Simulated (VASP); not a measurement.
# MnS in VASP: further runs

Aim: see how the results for MnS move with the level of theory and the settings. Levels: RPBE+U, r2SCAN+D3(BJ)+U. Tasks: single point, elastic constants.

Everything below comes from runs of VASP 6.6.1. Logs are shortened: lines on timing, memory, paths and dates and some standing lists are left out, and cuts for length are marked.

## (1) The cell of the first run

The typed cell holds 2 atoms: a = 3.742 Å, b = 3.751 Å, c = 3.636 Å, α = 59.67°, β = 59.50°, γ = 58.15°.

## (2) Single point, RPBE+U, collinear spin, ferromagnetic start (the cell strained at random)

INCAR

```
ALGO = Normal
EDIFF = 1E-6
ENCUT = 600
GGA = RP
GGA_COMPAT = False
ISIF = 2
ISMEAR = -5
ISPIN = 2
LASPH = True
LCHARG = False
LDAU = True
LDAUJ = 0 0
LDAUL = 2 -1
LDAUPRINT = 1
LDAUTYPE = 2
LDAUU = 3.5 0
LMAXMIX = 4
LORBIT = 11
LREAL = False
LWAVE = False
MAGMOM = -4.67 0
NBANDS = 22
NELM = 200
PREC = Accurate
SIGMA = 0.1
```

KPOINTS

```
k-points
0
Gamma
  9 9 9
```

POSCAR

```
MnS
1.0
    0.0294290000      2.5978990000      2.6933590000
    2.6021250000      0.0213700000      2.7014180000
    2.5687460000      2.5725780000      0.0547500000
Mn S
1 1
Direct
    0.0000000000      0.0000000000      0.0000000000
    0.5000000000      0.5000000000      0.5000000000
```

Potentials or basis: VASP PAW PBE potentials, release 64 (Mn_sv, S).

Run with:

```sh
$ cat potpaw_PBE.64/Mn_sv/POTCAR potpaw_PBE.64/S/POTCAR > POTCAR
$ mpirun -np 1 vasp_std > vasp.out
```

OUTCAR:

```text
EDIFF = 1E-6
   ENCUT = 600
   GGA = RP
   ISIF = 2
   ISMEAR = -5
   ISPIN = 2
   LASPH = True
   LORBIT = 11
   LREAL = False
   NELM = 200
   PREC = Accurate

 ion  position               nearest neighbor table
   1  0.000  0.000  0.000-   2 2.57   2 2.57   2 2.57   2 2.57   2 2.67   2 2.67
   2  0.500  0.500  0.500-   1 2.57   1 2.57   1 2.57   1 2.57   1 2.67   1 2.67

  Warning from LATTYP: Got some problem with cell dimensions!
  Tried to take original basis but could not verify dimensions!
  LATTYP: Found a triclinic cell.
 ALAT       =     3.6762246829
 B/A-ratio  =     0.9904350678
 C/A-ratio  =     0.9890250546
 COS(alpha) =     0.0014562144
 COS(beta)  =     0.4737684825
 COS(gamma) =     0.4990873765

  Lattice vectors:

 A1 = (  -0.0333790000,   2.5512080000,  -2.6466680000)
 A2 = (  -2.5726960000,   2.5765290000,  -0.0080590000)
 A3 = (   2.5687460000,   2.5725780000,   0.0547500000)

Analysis of symmetry for initial positions (statically):
=====================================================================
 Subroutine PRICEL returns:
 Original cell was already a primitive cell.

 Routine SETGRP: Setting up the symmetry group for a
 triclinic supercell.

 Subroutine GETGRP returns: Found  2 space group operations
 (whereof  2 operations were pure point group operations)
 out of a pool of  2 trial point group operations.

The static configuration has the point symmetry S_2 .

Analysis of symmetry for dynamics (positions and initial velocities):
=====================================================================
 Subroutine PRICEL returns:
 Original cell was already a primitive cell.

 Routine SETGRP: Setting up the symmetry group for a
 triclinic supercell.

 Subroutine GETGRP returns: Found  2 space group operations
 (whereof  2 operations were pure point group operations)
[... 174 lines left out ...]

  0.9025  0.0000 -0.0000  0.0000 -0.0000
  0.0000  0.9030  0.0001 -0.0000 -0.0001
 -0.0000  0.0001  0.9204  0.0001  0.0000
  0.0000 -0.0000  0.0001  0.9029  0.0001
 -0.0000 -0.0001  0.0000  0.0001  0.9212

 occupancies and eigenvectors

  o =  0.0114  v =  0.0347  0.9956 -0.0024  0.0867  0.0080  0.0000  0.0000  0.0000  0.0000  0.0000      0.0000  0.0000  0.0000  0.0000  0.0000  0.0000  0.0000  0.0000  0.0000  0.0000
  o =  0.0115  v = -0.0237  0.0874  0.0026 -0.9958  0.0132  0.0000  0.0000  0.0000  0.0000  0.0000      0.0000  0.0000  0.0000  0.0000  0.0000  0.0000  0.0000  0.0000  0.0000  0.0000
  o =  0.0130  v =  0.9991 -0.0325 -0.0010 -0.0266  0.0000  0.0000  0.0000  0.0000  0.0000  0.0000      0.0000  0.0000  0.0000  0.0000  0.0000  0.0000  0.0000  0.0000  0.0000  0.0000
  o =  0.0553  v = -0.0011 -0.0020 -0.9998 -0.0030 -0.0178  0.0000  0.0000  0.0000  0.0000  0.0000      0.0000  0.0000  0.0000  0.0000  0.0000  0.0000  0.0000  0.0000  0.0000  0.0000
  o =  0.0661  v =  0.0000  0.0092  0.0178 -0.0124 -0.9997  0.0000  0.0000  0.0000  0.0000  0.0000      0.0000  0.0000  0.0000  0.0000  0.0000  0.0000  0.0000  0.0000  0.0000  0.0000
  o =  0.9025  v =  0.0000  0.0000  0.0000  0.0000  0.0000  0.9980 -0.0515  0.0006 -0.0376 -0.0000      0.0000  0.0000  0.0000  0.0000  0.0000  0.0000  0.0000  0.0000  0.0000  0.0000
  o =  0.9029  v =  0.0000  0.0000  0.0000  0.0000  0.0000 -0.0392 -0.0299  0.0080 -0.9987  0.0076      0.0000  0.0000  0.0000  0.0000  0.0000  0.0000  0.0000  0.0000  0.0000  0.0000
  o =  0.9030  v =  0.0000  0.0000  0.0000  0.0000  0.0000 -0.0503 -0.9982  0.0056  0.0319 -0.0063      0.0000  0.0000  0.0000  0.0000  0.0000  0.0000  0.0000  0.0000  0.0000  0.0000
  o =  0.9204  v =  0.0000  0.0000  0.0000  0.0000  0.0000  0.0000 -0.0059 -0.9997 -0.0077  0.0215      0.0000  0.0000  0.0000  0.0000  0.0000  0.0000  0.0000  0.0000  0.0000  0.0000
  o =  0.9212  v =  0.0000  0.0000  0.0000  0.0000  0.0000 -0.0000 -0.0059  0.0214  0.0079  0.9997      0.0000  0.0000  0.0000  0.0000  0.0000  0.0000  0.0000  0.0000  0.0000  0.0000

 number of electron      20.9999989 magnetization      -4.9999958

 Free energy of the ion-electron system (eV)
  ---------------------------------------------------
  ext. energy  EPLUGINS =         0.00000000
  ---------------------------------------------------
  free energy    TOTEN  =       -12.32719466 eV

  energy without entropy =      -12.32719466  energy(sigma->0) =      -12.32719466

 E-fermi :   7.9870     XC(G=0): -10.4770

 val. band max:        7.8175534353   @ k =   0.3333   0.3333   0.4444
 cond. band min:       8.0827757953   @ k =   0.4444   0.4444   0.0000
 fundamental gap:      0.2652223600
 Fermi energy:         7.9870295606

 spin component 1

 k-point     1 :       0.0000    0.0000    0.0000
  band No.  band energies     occupation
      1     -69.4371      1.00000
      2     -38.1874      1.00000
      3     -38.1656      1.00000
      4     -38.1643      1.00000
      5      -6.2978      1.00000
      6       6.2065      1.00000
[... 1193 lines left out ...]
     21      25.7617      0.00000
     22      26.2081      0.00000

 [... further k-points ...]
[... 5 lines left out ...]
  --------------------------------------------------------------------------------------
  -------------------------------------------------------------------------------------
  Total        1.5812274      1.5364285      0.6535502      0.0094822     -0.1584637     -0.2143184
  in kB       71.6971315     69.6658244     29.6337338      0.4299492     -7.1851739     -9.7177765
  external PRESSURE =      56.9988966 kB  Pullay stress =       0.0000000 kB

 VOLUME and BASIS-vectors are now :
 -----------------------------------------------------------------------------
  energy-cutoff  :      600.00
  volume of cell :       35.33
      direct lattice vectors                 reciprocal lattice vectors
     0.029429000  2.597899000  2.693359000    -0.196645527  0.192353781  0.187896002
     2.602125000  0.021370000  2.701418000     0.192066551 -0.195754208  0.186717529
     2.568746000  2.572578000  0.054750000     0.196985574  0.196094180 -0.191296430

 POSITION                                       TOTAL-FORCE (eV/Angst)
 -----------------------------------------------------------------------------------
      0.00000      0.00000      0.00000         0.000000      0.000000     -0.000000
      2.60015      2.59592      2.72476        -0.000000      0.000000      0.000000
 -----------------------------------------------------------------------------------
    total drift:                               -0.000000      0.000000      0.000000

  FREE ENERGIE OF THE ION-ELECTRON SYSTEM (eV)
  ---------------------------------------------------
  free  energy   TOTEN  =       -12.3271946624 eV

  energy  without entropy=      -12.3271946624  energy(sigma->0) =      -12.32719466

 total charge

# of ion       s       p       d       tot
------------------------------------------
    1        2.122   6.013   4.686  12.821
    2        1.323   2.478   0.000   3.801
--------------------------------------------------
tot          3.445   8.492   4.686  16.622

 magnetization (x)

# of ion       s       p       d       tot
------------------------------------------
    1       -0.035  -0.019  -4.376  -4.429
    2       -0.022  -0.072   0.000  -0.095
--------------------------------------------------
tot         -0.057  -0.091  -4.376  -4.524
```

OSZICAR:

```text
N       E                     dE             d eps       ncg     rms          rms(c)
DAV:   1     0.259283963525E+03    0.25928E+03   -0.11223E+04 35594   0.121E+03
DAV:   2     0.515055217214E+01   -0.25413E+03   -0.23811E+03 32690   0.385E+02
DAV:   3    -0.107802129282E+02   -0.15931E+02   -0.15692E+02 43914   0.110E+02
DAV:   4    -0.118388465956E+02   -0.10586E+01   -0.10485E+01 54756   0.244E+01
DAV:   5    -0.118463922131E+02   -0.75456E-02   -0.75414E-02 41894   0.208E+00    0.122E+01
DAV:   6    -0.119386182883E+02   -0.92226E-01   -0.62800E+00 46864   0.308E+01    0.112E+01
DAV:   7    -0.122490986037E+02   -0.31048E+00   -0.52057E-01 42528   0.891E+00    0.708E+00
DAV:   8    -0.123056136887E+02   -0.56515E-01   -0.13650E-01 41786   0.501E+00    0.286E+00
DAV:   9    -0.123066104793E+02   -0.99679E-03   -0.12258E-02 49672   0.148E+00    0.174E+00
DAV:  10    -0.123267935792E+02   -0.20183E-01   -0.56772E-03 40150   0.861E-01    0.268E-01
DAV:  11    -0.123269841003E+02   -0.19052E-03   -0.12480E-03 49272   0.361E-01    0.124E-01
DAV:  12    -0.123271379324E+02   -0.15383E-03   -0.81736E-05 51200   0.118E-01    0.745E-02
DAV:  13    -0.123271879808E+02   -0.50048E-04   -0.42904E-05 40542   0.744E-02    0.266E-02
DAV:  14    -0.123271945473E+02   -0.65665E-05   -0.10476E-05 50586   0.430E-02    0.867E-03
DAV:  15    -0.123271946624E+02   -0.11510E-06   -0.83074E-07 30360   0.711E-03
   1 F= -.12327195E+02 E0= -.12327195E+02  d E =0.000000E+00  mag=    -5.0000
```

Wall time 7.8 min (1 thread of Intel Xeon 6975P-C (Granite Rapids), shared host); peak memory 0.59 GiB.

What came out:

```yaml
Free_energy: -12.3272 eV
Pressure: 5.7 GPa
Band_gap_on_the_k_mesh: 0.27 eV (least direct gap 2.32 eV)
Net_moment: -5.00 μB per cell
Site_moments: Mn -4.43; S -0.10 μB
Valence_electrons_inside_the_program's_atomic_spheres: Mn 12.82; S 3.80
```

Stress tensor (GPa, compression positive):
```
 7.17  0.04 -0.97
 0.04  6.97 -0.72
-0.97 -0.72  2.96
```

Levels at points of the mesh, in eV from the valence-band top:
Spin up:
```tsv
k point	band 5	band 6	band 7	band 8	band 9	band 10	band 11	band 12
(0.00, 0.00, 0.00)	-14.12	-1.61	-1.54	-1.34	1.54	1.71	1.75	1.82
```
Spin down:
```csv
k point,band 10,band 11,band 12,band 13,band 14,band 15,band 16,band 17
"(0.00, 0.00, 0.00)",-4.69,-1.80,-1.74,-1.53,1.89,8.15,8.44,8.61
```

Eigenvalues of the final occupation matrices:
```tsv
site	spin	trace	eigenvalues
site 1 d	1	0.16	0.01 0.01 0.01 0.06 0.07
site 1 d	2	4.55	0.90 0.90 0.90 0.92 0.92
```

Caveat: the cell differs from its parent crystal (the cell strained at random); the cell stands under pressure; semilocal functionals underestimate gaps, and a narrow one can read as zero; the PAW data sets were made with another functional, which shifts forces and pressure a little; a cell with one magnetic atom can't hold antiferromagnetic order, which such compounds often take.

## (3) Elastic constants, r2SCAN+D3(BJ)+U, collinear spin, ferromagnetic start

INCAR

```
PREC     = Accurate       # precision mode
ENCUT    = 550            # plane-wave cutoff, eV
EDIFF    = 1E-8           # SCF threshold, eV
ISMEAR   = 1              # smearing method
SIGMA    = 0.025          # smearing width, eV
LREAL    = F              # projectors in reciprocal space
LASPH    = T              # aspherical terms in the spheres
NELM     = 200            # most SCF steps
ALGO     = Normal         # electronic algorithm
ISIF     = 3              # what is computed and relaxed
LWAVE    = F              # write WAVECAR
LCHARG   = T              # write CHGCAR
ISPIN    = 2              # spin polarisation
MAGMOM   = 5.05 0.08      # initial moments
LORBIT   = 11             # projections on sites
LMAXMIX  = 4              # l up to which the mixer works
LDAU     = T              # DFT+U
LDAUTYPE = 2            
LDAUL    = 2 -1           # shell
LDAUU    = 5.3 0          # U, eV
LDAUJ    = 0 0          
LDAUPRINT= 1            
METAGGA  = R2SCAN         # meta-GGA
LMIXTAU  = T            
IVDW     = 12             # dispersion correction
VDW_S6   = 1.0          
VDW_S8   = 0.78981345   
VDW_A1   = 0.49484001   
VDW_A2   = 5.73083694   
NBANDS   = 20             # bands
IBRION   = 6              # ionic algorithm
NFREE    = 2            
POTIM    = 0.015          # step
NSW      = 1              # ionic steps
GGA_COMPAT= F            
KPAR     = 4
```

KPOINTS

```
regular mesh
0
Gamma
  7 7 7
```

POSCAR

```
MnS
1.0
    0.0000000000      2.6045000000      2.6045000000
    2.6045000000      0.0000000000      2.6045000000
    2.6045000000      2.6045000000      0.0000000000
Mn S
1 1
Direct
    0.0000000000      0.0000000000      0.0000000000
    0.5000000000      0.5000000000      0.5000000000
```

Potentials or basis: VASP PAW PBE potentials, release 64 (Mn_pv, S).

Run with:

```sh
$ cat potpaw_PBE.64/Mn_pv/POTCAR potpaw_PBE.64/S/POTCAR > POTCAR
$ mpirun -np 4 vasp_std > vasp.out
```

It took 11 min on 4 MPI ranks of Intel Xeon 6975P-C (Granite Rapids), shared host; peak memory 0.36 GiB.

Results (log left out):

| Item | Value |
| --- | --- |
| Net moment | 5.00 μB per cell |
| Site moments | Mn +4.69; S +0.06 μB |
| Valence electrons inside the program's atomic spheres | Mn 11.27; S 3.83 |
| Elastic constants C11, C12, C44 | 191, 54, 49 GPa |
| Voigt bulk modulus | 100 GPa |
| Highest phonon frequency at Γ, LO-TO splitting left out | 228 cm⁻¹ |
| Dispersion energy per atom | -0.192 eV |

Phonon frequencies in cm⁻¹ (negative: imaginary):
```csv
q point,frequencies
"(0.000, 0.000, 0.000)",-7 -7 -7 228 228 228
```

Elastic tensor in Voigt notation (GPa, in the Cartesian axes of the cell as first typed):
```
191  54  54   0   0   0
 54 191  54   0   0   0
 54  54 191   0   0   0
  0   0   0  49   0   0
  0   0   0   0  49   0
  0   0   0   0   0  49
```

Eigenvalues of the final occupation matrices:
```tsv
site	spin	trace	eigenvalues
site 1 d	1	4.76	0.94 0.94 0.94 0.96 0.96
site 1 d	2	0.15	0.01 0.01 0.01 0.06 0.06
```

Clamped-ion elastic tensor (GPa):
```
191  54  54   0   0   0
 54 191  54   0   0   0
 54  54 191   0   0   0
  0   0   0  49   0   0
  0   0   0   0  49   0
  0   0   0   0   0  49
```

Note on the elastic constants: the cell is under a pressure of 3.2 GPa, the mean of the first three numbers on the first "in kB" line of OUTCAR. That line isn't among those quoted here. With IBRION = 6, VASP's tables follow a convention in which the nine constants of the upper-left block (C11, C12, …, C33) lack the cell's pressure, while stability, moduli and sound speeds follow from the slopes of stress against strain, which include it. So 3.2 GPa was added to those nine, and the others, such as C44, are unchanged. That makes C11 191 GPa in place of 188, and the Voigt bulk modulus 100 GPa in place of 97.

Caveat: the cell is under stress, which shifts elastic constants; the PAW data sets were made with another functional, which shifts forces and pressure a little; a cell with one magnetic atom can't hold antiferromagnetic order, which such compounds often take. The state reached can hang on the start; a lower one may exist.
